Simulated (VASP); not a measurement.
The system is HfIn4SiO6.

```
Hf In Si O
1.0
     5.27743    0.00000    0.00000
    -2.63872    4.57039    0.00000
     0.00000    0.00000   10.55905
Hf In Si O
1 4 1 6
Direct
  0.66667 0.33333 0.00000
  0.00000 0.00000 0.30446
  0.00000 0.00000 0.69554
  0.33333 0.66667 0.78919
  0.33333 0.66667 0.21081
  0.00000 0.00000 0.00000
  0.97300 0.70496 0.89972
  0.29504 0.02700 0.10028
  0.29504 0.26804 0.89972
  0.73196 0.70496 0.10028
  0.73196 0.02700 0.89972
  0.97300 0.26804 0.10028
```

Base run:

```yaml
Program: VASP 6.6.1
Functional: PBEsol
Potentials_or_basis: VASP PAW PBE potentials, release 64 (Hf_pv, In_d, Si, O)
Cutoff: 520 eV
k_mesh: 6 × 6 × 3
Occupations: fermi-dirac, width 0.05 eV
Spin: no spin polarisation
```

Its results: band gap on the k mesh 0.05 eV (least direct gap 1.64 eV); pressure -3.3 GPa; largest force 0.299 eV/Å.

**Question.** The run is repeated on the same cell with these changes: functional from PBEsol to revPBE. What comes out?

**Answer.** Band gap on the k mesh 0.10 eV (least direct gap 1.72 eV); pressure 1.2 GPa; largest force 0.165 eV/Å.

revPBE binds less tightly than PBEsol, so the same cell stands under more pressure.

Caveats: semilocal functionals underestimate gaps, and a narrow one can read as zero; the PAW data sets were made with another functional, which shifts forces and pressure a little; spin-orbit coupling is left out, which moves the levels of the heavy elements; the cell stands under tension (at least some runs).

A k mesh can miss the band edges.

Wall-clock times with 12 atoms in the input: PBEsol single point, 7.4 min on one MPI rank of AMD EPYC 9R45 (Zen 5); revPBE single point, 19 min on one MPI rank of AMD EPYC (Zen 3). Launch command: `mpirun -np 1 vasp_std > vasp.out`. This isn't a like-for-like benchmark. The hosts were shared with other jobs.
